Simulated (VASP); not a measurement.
Set up this calculation in VASP 6.6.1, as the native input.

```
Task                   : single point
Functional             : PBEsol
Potentials or basis    : VASP PAW PBE potentials, release 64 (Ba_sv, Te)
Cutoff                 : 520 eV
k mesh                 : 6 × 6 × 4
Occupations            : fermi-dirac, width 0.02 eV
Spin                   : no spin polarisation
Dipole correction      : no
Further INCAR settings : ALGO = Normal; EDIFF = 1e-06; NBANDS = 24
```

The structure of BaTe lies in POSCAR:

```
BaTe
1.0
    4.8084270575      0.0000000000      0.0000000000
   -2.4042135287      4.1642199840      0.0000000000
    0.0000000000      0.0000000000      8.4612441396
Ba Te
2 2
Direct
    0.0000000000      0.0000000000      0.0000000000
    0.0000000000      0.0000000000      0.5000000000
    0.3333333333      0.6666666667      0.2500000000
    0.6666666667      0.3333333333      0.7500000000
```

These files were run (other wordings do the same):

INCAR

```
PREC = Accurate
ENCUT = 520
EDIFF = 1E-6
ISMEAR = -1
SIGMA = 0.02
LREAL = F
LASPH = T
NELM = 100
ALGO = Normal
ISIF = 2
LWAVE = F
LCHARG = T
GGA = PS
LELF = T
LVHAR = T
NBANDS = 24
```

KPOINTS

```
regular mesh
0
Gamma
  6 6 4
```

Potentials or basis: VASP PAW PBE potentials, release 64 (Ba_sv, Te).

Launch:

```sh
$ cat potpaw_PBE.64/Ba_sv/POTCAR potpaw_PBE.64/Te/POTCAR > POTCAR
$ mpirun -np 1 vasp_std > vasp.out
```

Results of the run:

```
Pressure               : 0.4 GPa
Band gap on the k mesh : 1.49 eV (least direct gap 1.54 eV)
```

Caveat: the PAW data sets were made with another functional, which shifts forces and pressure a little; spin-orbit coupling is left out, which moves the levels of the heavy elements.

Run time: 28 s on 1 thread of Intel(R) Xeon(R) 6975P-C (Granite Rapids), with other jobs on the host, peak memory 0.31 GiB.
